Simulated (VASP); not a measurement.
# Ge (P6_3/mmc) in VASP: settings compared, part 3 of 3

VASP 6.6.1. Earlier steps stand in the parts before.

### Step 4. Single point, BLYP+D3(BJ)

This run uses another cell than the first one, of 23.47 Å³/atom.

The input, INCAR:

```
AGGAC = 1.0
AGGAX = 1.0
ALDAC = 0.0
ALDAX = 1.0
ALGO = Normal
EDIFF = 1E-7
ENCUT = 520
GGA = B5
ISIF = 2
ISMEAR = -1
IVDW = 12
LASPH = True
LCHARG = True
LELF = True
LREAL = False
LVHAR = True
LWAVE = False
NBANDS = 36
NELM = 60
PREC = Accurate
SIGMA = 0.15
VDW_A1 = 0.4298
VDW_A2 = 4.2359
VDW_S6 = 1.0
VDW_S8 = 2.6996
```

The input, KPOINTS:

```
k-points
0
Gamma
  7 7 4
```

The input, POSCAR:

```
Ge
1.0
    4.0350762715      0.0000000000      0.0000000000
   -2.0175381358      3.4944785573      0.0000000000
    0.0000000000      0.0000000000      6.6586455061
Ge
4
Direct
    0.6666666667      0.3333333333      0.0630305801
    0.3333333333      0.6666666667      0.5630305801
    0.6666666667      0.3333333333      0.4369694199
    0.3333333333      0.6666666667      0.9369694199
```

Potentials or basis: VASP PAW PBE potentials, release 64 (Ge_d).

Launch:

```bash
> cat potpaw_PBE.64/Ge_d/POTCAR > POTCAR
> mpirun -np 1 vasp_std > vasp.out
```

OUTCAR:

```text
EDIFF = 1E-7
   ENCUT = 520
   GGA = B5
   ISIF = 2
   ISMEAR = -1
   IVDW = 12
   LASPH = True
   LREAL = False
   NELM = 60
   PREC = Accurate
 IVDW          = 12

 ion  position               nearest neighbor table
   1  0.667  0.333  0.063-   4 2.48   4 2.48   4 2.48   3 2.49
   2  0.333  0.667  0.563-   3 2.48   3 2.48   3 2.48   4 2.49
   3  0.667  0.333  0.437-   2 2.48   2 2.48   2 2.48   1 2.49
   4  0.333  0.667  0.937-   1 2.48   1 2.48   1 2.48   2 2.49

  LATTYP: Found a hexagonal cell.
 ALAT       =     4.0350762715
 C/A-ratio  =     1.6501907419

  Lattice vectors:

 A1 = (   4.0350762715,   0.0000000000,   0.0000000000)
 A2 = (  -2.0175381358,   3.4944785573,   0.0000000000)
 A3 = (   0.0000000000,   0.0000000000,   6.6586455061)

Analysis of symmetry for initial positions (statically):
=====================================================================
 Subroutine PRICEL returns:
 Original cell was already a primitive cell.

 Routine SETGRP: Setting up the symmetry group for a
 hexagonal supercell.

 Subroutine GETGRP returns: Found 24 space group operations
 (whereof 12 operations were pure point group operations)
 out of a pool of 24 trial point group operations.

The static configuration has the point symmetry D_3d.
 The point group associated with its full space group is D_6h.

Analysis of symmetry for dynamics (positions and initial velocities):
=====================================================================
 Subroutine PRICEL returns:
 Original cell was already a primitive cell.

 Routine SETGRP: Setting up the symmetry group for a
 hexagonal supercell.

 Subroutine GETGRP returns: Found 24 space group operations
 (whereof 12 operations were pure point group operations)
 out of a pool of 24 trial point group operations.

The dynamic configuration has the point symmetry D_3d.
 The point group associated with its full space group is D_6h.

 Subroutine INISYM returns: Found 24 space group operations
 (whereof 12 operations are pure point group operations),
 and found     1 'primitive' translations

----------------------------------------------------------------------------------------

                                     Primitive cell

  volume of cell :      93.8901

  direct lattice vectors                    reciprocal lattice vectors
     4.035076272  0.000000000  0.000000000     0.247826790  0.143082864  0.000000000
    -2.017538136  3.494478557  0.000000000     0.000000000  0.286165728  0.000000000
     0.000000000  0.000000000  6.658645506     0.000000000  0.000000000  0.150180694

  length of vectors
     4.035076272  4.035076272  6.658645506     0.286165728  0.286165728  0.150180694

  position of ions in fractional coordinates (direct lattice)
     0.666666667  0.333333333  0.063030580
     0.333333333  0.666666667  0.563030580
     0.666666667  0.333333333  0.436969420
     0.333333333  0.666666667  0.936969420

  ion indices of the primitive-cell ions
   primitive index   ion index
                 1           1
                 2           2
                 3           3
                 4           4

----------------------------------------------------------------------------------------

 KPOINTS: k-points

Automatic generation of k-mesh.
 Grid dimensions read from file:
 generate k-points for:    7    7    4

 Generating k-lattice:

  Cartesian coordinates                     Fractional coordinates (reciprocal lattice)
     0.035403827  0.020440409  0.000000000     0.142857143  0.000000000  0.000000000
     0.000000000  0.040880818  0.000000000     0.000000000  0.142857143  0.000000000
     0.000000000  0.000000000  0.037545173     0.000000000  0.000000000  0.250000000

  Length of vectors
     0.040880818  0.040880818  0.037545173

  Shift w.r.t. Gamma in fractional coordinates (k-lattice)
     0.000000000  0.000000000  0.000000000

 Subroutine IBZKPT returns following result:
 ===========================================

 Found     24 irreducible k-points:

 Following reciprocal coordinates:
            Coordinates               Weight
  0.000000  0.000000  0.000000      1.000000
  0.142857  0.000000  0.000000      6.000000
  0.285714  0.000000  0.000000      6.000000
  0.428571  0.000000  0.000000      6.000000
  0.142857  0.142857  0.000000      6.000000
  0.285714  0.142857  0.000000     12.000000
[... 16 lines left out ...]
  0.428571  0.142857  0.500000      6.000000
  0.285714  0.285714  0.500000      6.000000
   k-points           NKPTS =     24   k-points in BZ     NKDIM =     24   number of bands    NBANDS=     36
   number of dos      NEDOS =    301   number of ions     NIONS =      4
   total plane-waves  NPLWV =  45000
   dimension x,y,z NGX =    30 NGY =   30 NGZ =   50
   dimension x,y,z NGXF=    60 NGYF=   60 NGZF=  100
   ions per type =               4
   NGX,Y,Z   is equivalent  to a cutoff of  12.36, 12.36, 12.48 a.u.
   NGXF,Y,Z  is equivalent  to a cutoff of  24.72, 24.72, 24.97 a.u.
 SYSTEM =  unknown system
   PREC   = accura    normal or accurate (medium, high low for compatibility)
   ISTART =      0    job   : 0-new  1-cont  2-samecut
   ICHARG =      2    charge: 1-file 2-atom 10-const
   ISPIN  =      1    spin polarized calculation?
   LNONCOLLINEAR =      F non collinear calculations
   LSORBIT =      F    spin-orbit coupling
   LASPH  =      T    aspherical Exc in radial PAW
   ENCUT  =  520.0 eV  38.22 Ry    6.18 a.u.   7.50  7.50 12.38*2*pi/ulx,y,z
   NELM   =     60;   NELMIN=  2; NELMDL= -5     # of ELM steps
   EDIFF  = 0.1E-06   stopping-criterion for ELM
   LREAL  =      F    real-space projection
   EDIFFG = 0.1E-05   stopping-criterion for IOM
   NSW    =      0    number of steps for IOM
   IBRION =     -1    ionic relax: 0-MD 1-quasi-New 2-CG
   NFREE  =      0    steps in history (QN), initial steepest desc. (CG)
   ISIF   =      2    stress and relaxation
   ISYM   =      2    0-nonsym 1-usesym 2-fastsym
   POTIM  = 0.5000    time-step for ionic-motion
   TEBEG  =    0.0;   TEEND  =   0.0 temperature during run
   PSTRESS=    0.0 pullay stress
   NELECT =      56.0000    total number of electrons
   NUPDOWN=      -1.0000    fix difference up-down
   EMIN   =  10.00;   EMAX   =-10.00  energy-range for DOS
   EFERMI =   0.00;   METHOD = LEGACY
   ISMEAR =    -1;   SIGMA  =   0.15  broadening in eV -4-tet -1-fermi 0-gaus
   EFERMI_NEDOS =   21; number of points for ismear=-14 and -15
   IALGO  =     38    algorithm
   IMIX   =      4    mixing-type and parameters
     AMIX     =   0.40;   BMIX     =  1.00
     AMIX_MAG =   1.60;   BMIX_MAG =  1.00
  volume/ion in A,a.u.               =      23.47       158.40
  Fermi-wavevector in a.u.,A,eV,Ry     =   1.378047  2.604132 25.837664  1.899015
  Thomas-Fermi vector in A             =   2.503145
   LORBIT       =      0    0 simple, 1 ext, 2 COOP (PROOUT), +10 PAW based schemes
   GGA     = B5    functional components
   LHFCALC =     F    Hartree Fock is set to
   AEXX    =    0.0000 exact exchange contribution
   IVDW    =    12    specifies the selected vdW correction
   LEPSILON=     F    determine dielectric tensor
   LRPA    =     F    only Hartree local field effects (RPA)
 non-spin polarized calculation
  energy-cutoff  :      520.00
  volume of cell :       93.89
 maximum number of plane-waves:      2557
 NGX is ok and might be reduce to    30

 number of electron      56.0000019 magnetization

 Free energy of the ion-electron system (eV)
  ---------------------------------------------------
  ext. energy  EPLUGINS =         0.00000000
  ---------------------------------------------------
  free energy    TOTEN  =       -15.16493869 eV

  energy without entropy =      -15.14172469  energy(sigma->0) =      -15.15333169

 E-fermi :   5.1146     XC(G=0):  -9.1866

 val. band max:        4.9717455883   @ k =   0.0000   0.0000   0.0000
 cond. band min:       5.1646551916   @ k =   0.0000   0.0000   0.2500
 fundamental gap:      0.1929096032
 Fermi energy:         5.1146196712

 k-point     1 :       0.0000    0.0000    0.0000
  band No.  band energies     occupation
      1     -19.7158      2.00000
      2     -19.7158      2.00000
      3     -19.6808      2.00000
      4     -19.6799      2.00000
      5     -19.6799      2.00000
      6     -19.6688      2.00000
[... 925 lines left out ...]
     35      11.1498      0.00000
     36      11.1498      0.00000

------------------------ aborting loop because EDIFF is reached ----------------------------------------

 Edisp (eV)   -2.62909

 E8    (eV) :    -1.9550

  FORCE on cell =-STRESS in cart. coord.  units (eV):
  Direction    XX          YY          ZZ          XY          YZ          ZX
  --------------------------------------------------------------------------------------
  -------------------------------------------------------------------------------------
  Total       0.11147     0.11147     0.10548    -0.00000     0.00000     0.00000
  in kB       1.90221     1.90221     1.80001    -0.00000     0.00000     0.00000
  external pressure =        1.87 kB  Pullay stress =        0.00 kB

 VOLUME and BASIS-vectors are now :
 -----------------------------------------------------------------------------
  energy-cutoff  :      520.00
  volume of cell :       93.89
      direct lattice vectors                 reciprocal lattice vectors
     4.035076272  0.000000000  0.000000000     0.247826790  0.143082864  0.000000000
    -2.017538136  3.494478557  0.000000000     0.000000000  0.286165728  0.000000000
     0.000000000  0.000000000  6.658645506     0.000000000  0.000000000  0.150180694

 POSITION                                       TOTAL-FORCE (eV/Angst)
 -----------------------------------------------------------------------------------
      2.01754      1.16483      0.41970        -0.000000      0.000000      0.001789
     -0.00000      2.32965      3.74902         0.000000     -0.000000      0.001789
      2.01754      1.16483      2.90962        -0.000000      0.000000     -0.001789
     -0.00000      2.32965      6.23895         0.000000     -0.000000     -0.001789
 -----------------------------------------------------------------------------------
    total drift:                               -0.000000      0.000000     -0.000000

  FREE ENERGIE OF THE ION-ELECTRON SYSTEM (eV)
  ---------------------------------------------------
  free  energy   TOTEN  =       -17.7940327479 eV

  energy  without entropy=      -17.7708187489  energy(sigma->0) =      -17.78242575
```

stdout:

```text
POSCAR found type information on POSCAR Ge
 POSCAR found :  1 types and       4 ions
 scaLAPACK will be used
 -----------------------------------------------------------------------------
|                                                                             |
|                                                                             |
|     You enforced a specific xc type in the INCAR file but a different       |
|     I HOPE YOU KNOW WHAT YOU ARE DOING!                                     |
|                                                                             |
 -----------------------------------------------------------------------------

 LDA part: xc-table for (Slater(with rela. corr.)+VWN5), standard interpolation
 POSCAR, INCAR and KPOINTS ok, starting setup
 FFT: planning ... GRIDC
 FFT: planning ... GRID_SOFT
 FFT: planning ... GRID
 WAVECAR not read
 entering main loop
```

Run time: 91 s. Hardware: 1 thread of Intel Xeon Platinum 8488C (Sapphire Rapids), shared host; peak memory 0.23 GiB.

Results:

```yaml
Free_energy: -17.7940 eV
Pressure: 0.2 GPa
Band_gap_on_the_k_mesh: 0.19 eV (least direct gap 0.25 eV)
Dispersion_energy_per_atom: -0.657 eV
```

Levels at points of the mesh, in eV from the valence-band top:
| k point | band 25 | band 26 | band 27 | band 28 | band 29 | band 30 | band 31 | band 32 |
| --- | --- | --- | --- | --- | --- | --- | --- | --- |
| (0.00, 0.00, 0.00) | -1.27 | -0.33 | -0.02 | 0.00 | 0.25 | 0.25 | 2.44 | 2.44 |
| (0.00, 0.00, 0.50) | -0.68 | -0.68 | -0.68 | -0.68 | 0.73 | 0.73 | 3.53 | 3.53 |

Caveat: the PAW data sets were made with another functional, which shifts forces and pressure a little.

### Step 5. Overview

| level | cell | gap on the mesh (eV) | pressure (GPa) |
| --- | --- | --- | --- |
| PBEsol+D3(BJ) | a = 3.965, b = 3.965, c = 6.525 Å, angles 90.0, 90.0, 120.0°, 4 atoms, atomic positions A | none | -0.1 |
| PBEsol | a = 4.003, b = 4.003, c = 6.584 Å, angles 90.0, 90.0, 120.0°, 4 atoms, atomic positions B | 0.06 | -0.1 |
| BLYP+D3(BJ) | a = 4.035, b = 4.035, c = 6.659 Å, angles 90.0, 90.0, 120.0°, 4 atoms, atomic positions C | 0.19 | 0.2 |

Alike in all rows: task single point; potentials or basis VASP PAW PBE potentials, release 64 (Ge_d); no spin polarisation; k mesh 7 × 7 × 4; cutoff (eV) 520; smearing fermi-dirac 0.15 eV.

Caveats: the PAW data sets were made with another functional, which shifts forces and pressure a little; semilocal functionals underestimate gaps, and a narrow one can read as zero (at least some runs).

Total energies depend on the potentials used, so only differences within one code and one set of settings carry meaning.

The gap in the log of VASP goes by the Fermi energy; the results here count the filled bands.